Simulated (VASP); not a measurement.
A run of VASP 6.6.1 is set up as follows.

The input POSCAR:

```
Cs
1.0
   -2.4343360000      2.4343360000      2.0082500000
    2.4343360000     -2.4343360000      2.0082500000
    2.4343360000      2.4343360000     -2.0082500000
Cs
1
Direct
    0.0000000000      0.0000000000      0.0000000000
```

INCAR.step1

```
SYSTEM = Cs
ALGO = Normal
EDIFF = 1E-4
ENCUT = 600
GGA = PE
ISMEAR = -1
LASPH = .TRUE.
LCHARG = .FALSE.
LREAL = .FALSE.
LWAVE = .TRUE.
NELM = 80
PREC = Accurate
SIGMA = 0.1
```

The input INCAR.step2:

```
SYSTEM = Cs
ALGO = Normal
EDIFF = 1E-6
EDIFFG = -0.01
ENCUT = 600
IBRION = 2
ISIF = 3
ISMEAR = -1
ISTART = 1
LASPH = .TRUE.
LCHARG = .FALSE.
LMIXTAU = .TRUE.
LREAL = .FALSE.
LWAVE = .FALSE.
METAGGA = R2SCAN
NELM = 80
NSW = 100
PREC = Accurate
SIGMA = 0.1
```

KPOINTS

```
k-points
0
G
  11 11 11
  0 0 0
```

Potentials or basis: VASP PAW PBE potentials, release 64 (Cs_sv).

The run is started by

```bash
$ cat potpaw_PBE.64/Cs_sv/POTCAR > POTCAR
$ cp INCAR.step1 INCAR
$ mpirun -np 1 vasp_std > vasp.out
$ cp INCAR.step2 INCAR
$ mpirun -np 1 vasp_std > vasp.out
```

Task: Estimate the band gap on the k mesh.

Result: Zero (an odd number of electrons rules out a gap without spin polarisation).

Task: Estimate the relaxed cell.

Result: a = 5.397 Å, b = 5.397 Å, c = 5.397 Å, α = 108.60°, β = 108.60°, γ = 111.23°.

Task: What does it give for the relaxed volume?

Result: 120.93 Å³/atom.

Final structure:
```yaml
crystal:
  lattice:
    - [-3.14943, 3.14943, 3.04783]
    - [3.14943, -3.14943, 3.04783]
    - [3.14943, 3.14943, -3.04783]
  atoms:
    - { symbol: Cs, position: [0.00000, 0.00000, 0.00000] }
```

Caveat: the volume moved by over 15 % at a fixed basis, so the end points are rough; the PAW data sets were made with another functional, which shifts forces and pressure a little; spin-orbit coupling is left out, which moves the levels of the heavy elements.

The r2SCAN cell relaxation behind this took 40 min of wall time on one MPI rank of virtual AMD Turin. The host was shared with other jobs, which can slow a run.
